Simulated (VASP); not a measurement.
# HfS2 in VASP: a series of runs

HfS2 is run at these levels: PBE+D3(BJ); tasks: single point.

Everything below comes from runs of VASP 6.6.1. Logs are shortened: lines on timing, memory, paths and dates and some standing lists are left out, and cuts for length are marked.

### 1 The cell of the first run

The cell holds a slab with vacuum, 3 atoms: a = 3.401 Å, b = 3.401 Å, c = 32.000 Å, α = 90.00°, β = 90.00°, γ = 120.00°.

### 2 Single point, PBE+D3(BJ)

INCAR reads:

```
SYSTEM = HfS2
PREC = Accurate
ENCUT = 400
EDIFF = 1E-6
ISMEAR = 0
SIGMA = 0.02
LREAL = .FALSE.
LASPH = .TRUE.
NELM = 120
ALGO = Normal
ISIF = 2
LWAVE = .FALSE.
LCHARG = .TRUE.
LDIPOL = .TRUE.
IDIPOL = 3
DIPOL = 0.5 0.5 0.500
GGA = PE
IVDW = 12
LELF = .TRUE.
LVHAR = .TRUE.
LVACPOTAV = .TRUE.
NBANDS = 18
GGA_COMPAT = .FALSE.
NELMDL = -8
```

KPOINTS reads:

```
regular mesh
0
G
  9 9 1
  0 0 0
```

POSCAR reads:

```
HfS2
1.0
    3.4010000000      0.0000000000      0.0000000000
   -1.7005000000      2.9453523983      0.0000000000
    0.0000000000      0.0000000000     32.0000000000
Hf S
1 2
Direct
    0.0000000000      0.0000000000      0.5000000000
    0.3333333333      0.6666666667      0.5431250000
    0.6666666667      0.3333333333      0.4568750000
```

Potentials or basis: VASP PAW PBE potentials, release 64 (Hf_pv, S).

Run with:

```bash
cat potpaw_PBE.64/Hf_pv/POTCAR potpaw_PBE.64/S/POTCAR > POTCAR
mpirun -np 1 vasp_std > vasp.out
```

OUTCAR:

```text
SYSTEM = HfS2
   PREC = Accurate
   ENCUT = 400
   EDIFF = 1E-6
   ISMEAR = 0
   LREAL = .FALSE.
   LASPH = .TRUE.
   NELM = 120
   ISIF = 2
   GGA = PE
   IVDW = 12
   NELMDL = -8
 IVDW          = 12

 ion  position               nearest neighbor table
   1  0.000  0.000  0.500-   2 2.40   3 2.40   3 2.40   2 2.40   3 2.40   2 2.40
   2  0.333  0.667  0.543-   1 2.40   1 2.40   1 2.40
   3  0.667  0.333  0.457-   1 2.40   1 2.40   1 2.40

  LATTYP: Found a hexagonal cell.
 ALAT       =     3.4010000000
 C/A-ratio  =     9.4089973537

  Lattice vectors:

 A1 = (   3.4010000000,   0.0000000000,   0.0000000000)
 A2 = (  -1.7005000000,   2.9453523983,   0.0000000000)
 A3 = (   0.0000000000,   0.0000000000,  32.0000000000)

Analysis of symmetry for initial positions (statically):
=====================================================================
 Subroutine PRICEL returns:
 Original cell was already a primitive cell.

 Routine SETGRP: Setting up the symmetry group for a
 hexagonal supercell.

 Subroutine GETGRP returns: Found 12 space group operations
 (whereof 12 operations were pure point group operations)
 out of a pool of 24 trial point group operations.

The static configuration has the point symmetry D_3d.

Analysis of symmetry for dynamics (positions and initial velocities):
=====================================================================
 Subroutine PRICEL returns:
 Original cell was already a primitive cell.

 Routine SETGRP: Setting up the symmetry group for a
 hexagonal supercell.

 Subroutine GETGRP returns: Found 12 space group operations
 (whereof 12 operations were pure point group operations)
 out of a pool of 24 trial point group operations.

The dynamic configuration has the point symmetry D_3d.

 Subroutine INISYM returns: Found 12 space group operations
 (whereof 12 operations are pure point group operations),
 and found     1 'primitive' translations

----------------------------------------------------------------------------------------

                                     Primitive cell

  volume of cell :     320.5486

  direct lattice vectors                    reciprocal lattice vectors
     3.401000000  0.000000000  0.000000000     0.294031167  0.169758974  0.000000000
    -1.700500000  2.945352398  0.000000000     0.000000000  0.339517947  0.000000000
     0.000000000  0.000000000 32.000000000     0.000000000  0.000000000  0.031250000

  length of vectors
     3.401000000  3.401000000 32.000000000     0.339517947  0.339517947  0.031250000

  position of ions in fractional coordinates (direct lattice)
     0.000000000  0.000000000  0.500000000
     0.333333333  0.666666667  0.543125000
     0.666666667  0.333333333  0.456875000

  ion indices of the primitive-cell ions
   primitive index   ion index
                 1           1
                 2           2
                 3           3

----------------------------------------------------------------------------------------

 KPOINTS: regular mesh

Automatic generation of k-mesh.
 Grid dimensions read from file:
 generate k-points for:    9    9    1

 Generating k-lattice:

  Cartesian coordinates                     Fractional coordinates (reciprocal lattice)
     0.032670130  0.018862108  0.000000000     0.111111111  0.000000000  0.000000000
     0.000000000  0.037724216  0.000000000     0.000000000  0.111111111  0.000000000
     0.000000000  0.000000000  0.031250000     0.000000000  0.000000000  1.000000000

  Length of vectors
     0.037724216  0.037724216  0.031250000

  Shift w.r.t. Gamma in fractional coordinates (k-lattice)
     0.000000000  0.000000000  0.000000000

 Subroutine IBZKPT returns following result:
 ===========================================

 Found     12 irreducible k-points:

 Following reciprocal coordinates:
            Coordinates               Weight
  0.000000  0.000000  0.000000      1.000000
  0.111111  0.000000  0.000000      6.000000
  0.222222  0.000000  0.000000      6.000000
  0.333333 -0.000000  0.000000      6.000000
  0.444444  0.000000  0.000000      6.000000
  0.111111  0.111111  0.000000      6.000000
  0.222222  0.111111  0.000000     12.000000
  0.333333  0.111111  0.000000     12.000000
  0.444444  0.111111  0.000000      6.000000
  0.222222  0.222222  0.000000      6.000000
  0.333333  0.222222  0.000000     12.000000
  0.333333  0.333333  0.000000      2.000000
   k-points           NKPTS =     12   k-points in BZ     NKDIM =     12   number of bands    NBANDS=     18
   number of dos      NEDOS =    301   number of ions     NIONS =      3
   total plane-waves  NPLWV = 120960
   dimension x,y,z NGX =    24 NGY =   24 NGZ =  210
   dimension x,y,z NGXF=    48 NGYF=   48 NGZF=  420
   ions per type =               1   2
   NGX,Y,Z   is equivalent  to a cutoff of  11.73, 11.73, 10.91 a.u.
   NGXF,Y,Z  is equivalent  to a cutoff of  23.46, 23.46, 21.82 a.u.
 SYSTEM =  HfS2
   PREC   = accura    normal or accurate (medium, high low for compatibility)
   ISTART =      0    job   : 0-new  1-cont  2-samecut
   ICHARG =      2    charge: 1-file 2-atom 10-const
   ISPIN  =      1    spin polarized calculation?
   LNONCOLLINEAR =      F non collinear calculations
   LSORBIT =      F    spin-orbit coupling
   LASPH  =      T    aspherical Exc in radial PAW
   ENCUT  =  400.0 eV  29.40 Ry    5.42 a.u.   5.55  5.55 52.18*2*pi/ulx,y,z
   NELM   =    120;   NELMIN=  2; NELMDL= -8     # of ELM steps
   EDIFF  = 0.1E-05   stopping-criterion for ELM
   LREAL  =      F    real-space projection
   EDIFFG = 0.1E-04   stopping-criterion for IOM
   NSW    =      0    number of steps for IOM
   IBRION =     -1    ionic relax: 0-MD 1-quasi-New 2-CG
   NFREE  =      0    steps in history (QN), initial steepest desc. (CG)
   ISIF   =      2    stress and relaxation
   ISYM   =      2    0-nonsym 1-usesym 2-fastsym
   POTIM  = 0.5000    time-step for ionic-motion
   TEBEG  =    0.0;   TEEND  =   0.0 temperature during run
   PSTRESS=    0.0 pullay stress
   NELECT =      22.0000    total number of electrons
   NUPDOWN=      -1.0000    fix difference up-down
   EMIN   =  10.00;   EMAX   =-10.00  energy-range for DOS
   EFERMI =   0.00;   METHOD = LEGACY
   ISMEAR =     0;   SIGMA  =   0.02  broadening in eV -4-tet -1-fermi 0-gaus
   EFERMI_NEDOS =   21; number of points for ismear=-14 and -15
   IALGO  =     38    algorithm
   IMIX   =      4    mixing-type and parameters
     AMIX     =   0.40;   BMIX     =  1.00
     AMIX_MAG =   1.60;   BMIX_MAG =  1.00
  volume/ion in A,a.u.               =     106.85       721.06
  Fermi-wavevector in a.u.,A,eV,Ry     =   0.670272  1.266630  6.112616  0.449265
  Thomas-Fermi vector in A             =   1.745740
   LORBIT       =      0    0 simple, 1 ext, 2 COOP (PROOUT), +10 PAW based schemes
   GGA     = PE    functional components
   LHFCALC =     F    Hartree Fock is set to
   AEXX    =    0.0000 exact exchange contribution
   IVDW    =    12    specifies the selected vdW correction
   LEPSILON=     F    determine dielectric tensor
   LRPA    =     F    only Hartree local field effects (RPA)
 non-spin polarized calculation
 Gauss-broadening in eV      SIGMA  =   0.02
  energy-cutoff  :      400.00
  volume of cell :      320.55
 maximum number of plane-waves:      5901
 NGX is ok and might be reduce to    24
   NGX = 11   NGY = 11   NGZ =105

 number of electron      22.0000008 magnetization

 dipolmoment           0.000000      0.000000     -0.000000 electrons x Angstroem

 Free energy of the ion-electron system (eV)
  ---------------------------------------------------
  ext. energy  EPLUGINS =         0.00000000
  ---------------------------------------------------
  free energy    TOTEN  =       -22.11210439 eV

  energy without entropy =      -22.11210439  energy(sigma->0) =      -22.11210439

 E-fermi :  -3.8519     XC(G=0):  -2.1836

 val. band max:       -3.9741278135   @ k =   0.0000   0.0000   0.0000
 cond. band min:      -3.0720363633   @ k =   0.4444   0.0000   0.0000
 fundamental gap:      0.9020914502
 Fermi energy:        -3.8519271684

 k-point     1 :       0.0000    0.0000    0.0000
  band No.  band energies     occupation
      1     -34.2779      2.00000
      2     -34.0519      2.00000
      3     -34.0519      2.00000
      4     -17.9229      2.00000
      5     -15.9707      2.00000
      6      -9.0464      2.00000
[... 10 lines left out ...]
     17       1.9308      0.00000
     18       2.1105      0.00000

 k-point     2 :       0.1111    0.0000    0.0000
  band No.  band energies     occupation
      1     -34.2670      2.00000
      2     -34.1046      2.00000
      3     -34.0632      2.00000
      4     -17.7199      2.00000
      5     -15.9973      2.00000
      6      -8.8395      2.00000
[... 10 lines left out ...]
     17       1.8998      0.00000
     18       2.2954      0.00000

 k-point     3 :       0.2222    0.0000    0.0000
  band No.  band energies     occupation
      1     -34.2441      2.00000
      2     -34.2302      2.00000
      3     -34.0915      2.00000
      4     -17.1854      2.00000
      5     -16.0549      2.00000
      6      -8.4191      2.00000
[... 10 lines left out ...]
     17       2.4222      0.00000
     18       2.6188      0.00000

 k-point     4 :       0.3333   -0.0000    0.0000
  band No.  band energies     occupation
      1     -34.3796      2.00000
      2     -34.2064      2.00000
      3     -34.1235      2.00000
      4     -16.6239      2.00000
      5     -15.9864      2.00000
      6      -8.8576      2.00000
[... 123 lines left out ...]
      4     -16.2026      2.00000
      5     -16.1069      2.00000
      6      -8.5796      2.00000
[... 10 lines left out ...]
     17       3.7471      0.00000
     18       4.3365      0.00000

 k-point    11 :       0.3333    0.2222    0.0000
  band No.  band energies     occupation
      1     -34.4155      2.00000
      2     -34.2533      2.00000
      3     -34.1767      2.00000
      4     -16.1369      2.00000
      5     -15.7817      2.00000
      6      -9.0246      2.00000
[... 10 lines left out ...]
     17       4.1729      0.00000
     18       4.7401      0.00000

 k-point    12 :       0.3333    0.3333    0.0000
  band No.  band energies     occupation
      1     -34.3499      2.00000
      2     -34.3499      2.00000
      3     -34.1715      2.00000
      4     -15.8947      2.00000
      5     -15.8947      2.00000
      6      -8.4078      2.00000
[... 10 lines left out ...]
     17       4.6460      0.00000
     18       5.1781      0.00000

------------------------ aborting loop because EDIFF is reached ----------------------------------------

 vacuum level on the upper side and lower side of the slab       (xc-potential included)        -0.149        -0.149

 Edisp (eV)   -0.79641

 E8    (eV) :    -0.3661

  FORCE on cell =-STRESS in cart. coord.  units (eV):
  Direction    XX          YY          ZZ          XY          YZ          ZX
  --------------------------------------------------------------------------------------
  -------------------------------------------------------------------------------------
  Total       9.05584     9.05584     7.32737     0.00000     0.00000     0.00000
  in kB      45.26322    45.26322    36.62392     0.00000     0.00000     0.00000
  external pressure =       42.38 kB  Pullay stress =        0.00 kB

 VOLUME and BASIS-vectors are now :
 -----------------------------------------------------------------------------
  energy-cutoff  :      400.00
  volume of cell :      320.55
      direct lattice vectors                 reciprocal lattice vectors
     3.401000000  0.000000000  0.000000000     0.294031167  0.169758974  0.000000000
    -1.700500000  2.945352398  0.000000000     0.000000000  0.339517947  0.000000000
     0.000000000  0.000000000 32.000000000     0.000000000  0.000000000  0.031250000

 POSITION                                       TOTAL-FORCE (eV/Angst)
 -----------------------------------------------------------------------------------
      0.00000      0.00000     16.00000        -0.000000     -0.000000     -0.000000
     -0.00000      1.96357     17.38000        -0.000000      0.000000      2.665957
      1.70050      0.98178     14.62000         0.000000     -0.000000     -2.665957
 -----------------------------------------------------------------------------------
    total drift:                                0.000000     -0.000000      0.000000

  FREE ENERGIE OF THE ION-ELECTRON SYSTEM (eV)
  ---------------------------------------------------
  free  energy   TOTEN  =       -22.9085143489 eV

  energy  without entropy=      -22.9085143489  energy(sigma->0) =      -22.90851435

 vacuum level on the upper side and lower side of the slab         1.902         1.902
```

Wall time 1.7 min (1 thread of Intel Xeon 8481C, shared host); peak memory 0.35 GiB.

What came out:

* Free energy: -22.9085 eV
* Largest force: 2.666 eV/Å
* Band gap on the k mesh: 0.90 eV (least direct gap 1.92 eV)
* Dispersion energy per atom: -0.265 eV
* Ionisation potential of the upper face: 5.88 eV

Forces in eV/Å, atoms in the order of the input:
```
Hf   0.000  0.000  0.000
S    0.000  0.000  2.666
S    0.000  0.000 -2.666
```

Levels at points of the mesh, in eV from the valence-band top:
| k point | band 7 | band 8 | band 9 | band 10 | band 11 | band 12 | band 13 | band 14 | band 15 | band 16 |
| --- | --- | --- | --- | --- | --- | --- | --- | --- | --- | --- |
| (0.00, 0.00, 0.00) | -3.29 | -3.29 | -1.42 | 0.00 | 0.00 | 1.92 | 1.92 | 2.78 | 5.40 | 5.44 |

Caveat: spin-orbit coupling is left out, which moves the levels of the heavy elements.

### 3 Single point, PBE+D3(BJ)

INCAR reads:

```
SYSTEM = HfS2
PREC = Accurate ; ENCUT = 400
EDIFF = 1E-6 ; ISMEAR = 0
SIGMA = 0.02 ; LREAL = .False.
LASPH = .True. ; NELM = 120
ALGO = Normal ; ISIF = 2
LWAVE = .False. ; LCHARG = .False.
LDIPOL = .True. ; IDIPOL = 3
DIPOL = 0.5 0.5 0.500 ; GGA = PE
IVDW = 12 ; NBANDS = 18
GGA_COMPAT = .False. ; NELMDL = -8
```

KPOINTS reads:

```
regular mesh
0
Gamma
  9 9 1
  0 0 0
```

POSCAR reads:

```
HfS2
1.0
    3.4010000000      0.0000000000      0.0000000000
   -1.7005000000      2.9453523983      0.0000000000
    0.0000000000      0.0000000000     32.0000000000
Hf S
1 2
Direct
    0.0000000000      0.0000000000      0.5000000000
    0.3333333333      0.6666666667      0.5466718750
    0.6666666667      0.3333333333      0.4533281250
```

Potentials or basis: VASP PAW PBE potentials, release 64 (Hf_pv, S).

Run with:

```bash
cat potpaw_PBE.64/Hf_pv/POTCAR potpaw_PBE.64/S/POTCAR > POTCAR
mpirun -np 1 vasp_std > vasp.out
```

OUTCAR:

```text
SYSTEM = HfS2
   PREC = Accurate
   ENCUT = 400
   EDIFF = 1E-6
   ISMEAR = 0
   LREAL = .False.
   LASPH = .True.
   NELM = 120
   ISIF = 2
   GGA = PE
   IVDW = 12
   NELMDL = -8
 IVDW          = 12

 ion  position               nearest neighbor table
   1  0.000  0.000  0.500-   2 2.47   3 2.47   3 2.47   2 2.47   3 2.47   2 2.47
   2  0.333  0.667  0.547-   1 2.47   1 2.47   1 2.47
   3  0.667  0.333  0.453-   1 2.47   1 2.47   1 2.47

  LATTYP: Found a hexagonal cell.
 ALAT       =     3.4010000000
 C/A-ratio  =     9.4089973537

  Lattice vectors:

 A1 = (   3.4010000000,   0.0000000000,   0.0000000000)
 A2 = (  -1.7005000000,   2.9453523983,   0.0000000000)
 A3 = (   0.0000000000,   0.0000000000,  32.0000000000)

Analysis of symmetry for initial positions (statically):
=====================================================================
 Subroutine PRICEL returns:
 Original cell was already a primitive cell.

 Routine SETGRP: Setting up the symmetry group for a
 hexagonal supercell.

 Subroutine GETGRP returns: Found 12 space group operations
 (whereof 12 operations were pure point group operations)
[... 160 lines left out ...]
 fundamental gap:      0.5290620926
 Fermi energy:        -3.6871030451

 k-point     1 :       0.0000    0.0000    0.0000
  band No.  band energies     occupation
      1     -34.4352      2.00000
      2     -34.2426      2.00000
      3     -34.2426      2.00000
      4     -17.6054      2.00000
      5     -16.0466      2.00000
      6      -8.9729      2.00000
[... 229 lines left out ...]
      5     -15.7272      2.00000
      6      -8.2204      2.00000
[... 10 lines left out ...]
     17       4.0079      0.00000
     18       5.2460      0.00000

------------------------ aborting loop because EDIFF is reached ----------------------------------------

 vacuum level on the upper side and lower side of the slab       (xc-potential included)        -0.006        -0.006

 Edisp (eV)   -0.77802

 E8    (eV) :    -0.3577

  FORCE on cell =-STRESS in cart. coord.  units (eV):
  Direction    XX          YY          ZZ          XY          YZ          ZX
  --------------------------------------------------------------------------------------
  -------------------------------------------------------------------------------------
  Total       5.78456     5.78456     2.27876     0.00000     0.00000     0.00000
  in kB      28.91257    28.91257    11.38979     0.00000     0.00000     0.00000
  external pressure =       23.07 kB  Pullay stress =        0.00 kB

 VOLUME and BASIS-vectors are now :
 -----------------------------------------------------------------------------
  energy-cutoff  :      400.00
  volume of cell :      320.55
      direct lattice vectors                 reciprocal lattice vectors
     3.401000000  0.000000000  0.000000000     0.294031167  0.169758974  0.000000000
    -1.700500000  2.945352398  0.000000000     0.000000000  0.339517947  0.000000000
     0.000000000  0.000000000 32.000000000     0.000000000  0.000000000  0.031250000

 POSITION                                       TOTAL-FORCE (eV/Angst)
 -----------------------------------------------------------------------------------
      0.00000      0.00000     16.00000         0.000000      0.000000      0.000000
     -0.00000      1.96357     17.49350        -0.000000      0.000000      0.772797
      1.70050      0.98178     14.50650         0.000000      0.000000     -0.772797
 -----------------------------------------------------------------------------------
    total drift:                                0.000000     -0.000000     -0.000000

  FREE ENERGIE OF THE ION-ELECTRON SYSTEM (eV)
  ---------------------------------------------------
  free  energy   TOTEN  =       -23.2945295470 eV

  energy  without entropy=      -23.2945295470  energy(sigma->0) =      -23.29452955

 vacuum level on the upper side and lower side of the slab         1.915         1.915
```

Wall time 2.9 min (1 thread of Intel Xeon 8481C, shared host); peak memory 0.35 GiB.

What came out:

```
Free energy                : -23.2945 eV
Largest force              : 0.773 eV/Å
Band gap on the k mesh     : 0.53 eV (least direct gap 1.65 eV)
Dispersion energy per atom : -0.259 eV
```

Forces in eV/Å, atoms in the order of the input:
```
Hf   0.000  0.000  0.000
S    0.000  0.000  0.773
S    0.000  0.000 -0.773
```

Caveat: semilocal functionals underestimate gaps, and a narrow one can read as zero; spin-orbit coupling is left out, which moves the levels of the heavy elements.
